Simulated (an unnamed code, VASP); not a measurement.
Si12CO in VASP and in the unnamed code

Contents of INCAR:

```
SYSTEM = Si12CO
PREC = Accurate ; ENCUT = 520
EDIFF = 1E-6 ; ISMEAR = 0
SIGMA = 0.05 ; LREAL = .False.
LASPH = .True. ; NELM = 120
ALGO = Normal ; ISIF = 2
LWAVE = .False. ; LCHARG = .False.
LDIPOL = .True. ; IDIPOL = 3
DIPOL = 0.5 0.5 0.295 ; GGA = PE
NBANDS = 42 ; GGA_COMPAT = .False.
NELMDL = -8
```

The input KPOINTS:

```
Automatic mesh
0
Gamma
  4 5 1
  0 0 0
```

File POSCAR:

```
Si12CO
1.0
    7.7350711403      0.0000000000      0.0000000000
    0.0000000000      5.4695212563      0.0000000000
    0.0000000000      0.0000000000     21.7238421161
Si C O
12 1 1
Direct
    0.2500000000      0.0000000000      0.1841294914
    0.7500000000      0.0000000000      0.1841294914
    0.0000000000      0.2500000000      0.1841294914
    0.5000000000      0.2500000000      0.1841294914
    0.0000000000      0.5024402206      0.2710384099
    0.5000000000      0.5024402206      0.2710384099
    0.2500000000      0.7475597794      0.2710384099
    0.7500000000      0.7475597794      0.2710384099
    0.2500000000      0.0098635024      0.3555467801
    0.7500000000      0.0098635024      0.3555467801
    0.0000000000      0.2401364976      0.3555467801
    0.5000000000      0.2401364976      0.3555467801
    0.0000000000      0.0098635024      0.4222937207
   -0.0097295520     -0.1394702272      0.4600514922
```

Input for the unnamed code:

```yaml
crystal:
  lattice:
    - [7.7350711403, 0.0, 0.0]
    - [0.0, 5.4695212563, 0.0]
    - [0.0, 0.0, 21.7238421161]
  atoms:
    - { symbol: Si, position: [0.25, 0.0, 0.1841294914] }
    - { symbol: Si, position: [0.75, 0.0, 0.1841294914] }
    - { symbol: Si, position: [0.0, 0.25, 0.1841294914] }
    - { symbol: Si, position: [0.5, 0.25, 0.1841294914] }
    - { symbol: Si, position: [0.0, 0.5024402206, 0.2710384099] }
    - { symbol: Si, position: [0.5, 0.5024402206, 0.2710384099] }
    - { symbol: Si, position: [0.25, 0.7475597794, 0.2710384099] }
    - { symbol: Si, position: [0.75, 0.7475597794, 0.2710384099] }
    - { symbol: Si, position: [0.25, 0.0098635024, 0.3555467801] }
    - { symbol: Si, position: [0.75, 0.0098635024, 0.3555467801] }
    - { symbol: Si, position: [0.0, 0.2401364976, 0.3555467801] }
    - { symbol: Si, position: [0.5, 0.2401364976, 0.3555467801] }
    - { symbol: C, position: [0.0, 0.0098635024, 0.4222937207] }
    - { symbol: O, position: [-0.009729552, -0.1394702272, 0.4600514922] }
basis:
  ecutwfc: 420
kpoints:
  mp_grid: { grid: [4, 5, 1] }
hamiltonian:
  xc: pbe
  pseudopotentials: { kind: paw, paw: { folder: soft_1 } }
scf:
  occupations: { method: gaussian, width: 0.05 }
output:
  forces: true
  eigenvalues: true
efield:
  axis: 3
  dipole_correction: true
  ramp_width: 0.04
```

Alike in both runs: task single point; functional PBE; k mesh 4 × 5 × 1; occupations gaussian, width 0.05 eV; no spin polarisation.

```csv
,VASP,unnamed code
version,VASP 6.6.1,unnamed code
potentials or method,"VASP PAW PBE potentials, release 64 (Si, C, O)","scalar-relativistic, plane waves, PAW"
plane-wave cutoff (eV),520,420
valence electrons in the cell,58,58
```

|  | VASP | unnamed code | unnamed code less VASP |
| --- | --- | --- | --- |
| gap on the k mesh at the Fermi level (eV) | none | none | - |
| rms of the force components (eV/Å) | 0.563 | 0.442 | -0.1214 |

Atom by atom the forces differ by 0.174 eV/Å (rms over components). A gap of «none» marks a metal or a gap that the smearing closes.

Noted on VASP's run: the standard files for N, O and F lose accuracy on very short bonds.

Time and hardware:

|  | VASP | unnamed code |
| --- | --- | --- |
| wall time | not given | 16 s |
| run on | 1 core | 1 thread |
| processor | virtual AMD Turin | AMD EPYC 9R45 (Zen 5) |
| launch command | `mpirun -np 1 vasp_std > vasp.out` | `dft run input.yaml --threads 1 --pin off --max-ram 3072MiB --backend cpu --events-out ev --progress --plain --runs-dir out` |

Each run was timed once on a shared host, so it is rough. A time includes anything else that the run computed. The unnamed code was a development build. These times show the scale of the cost.
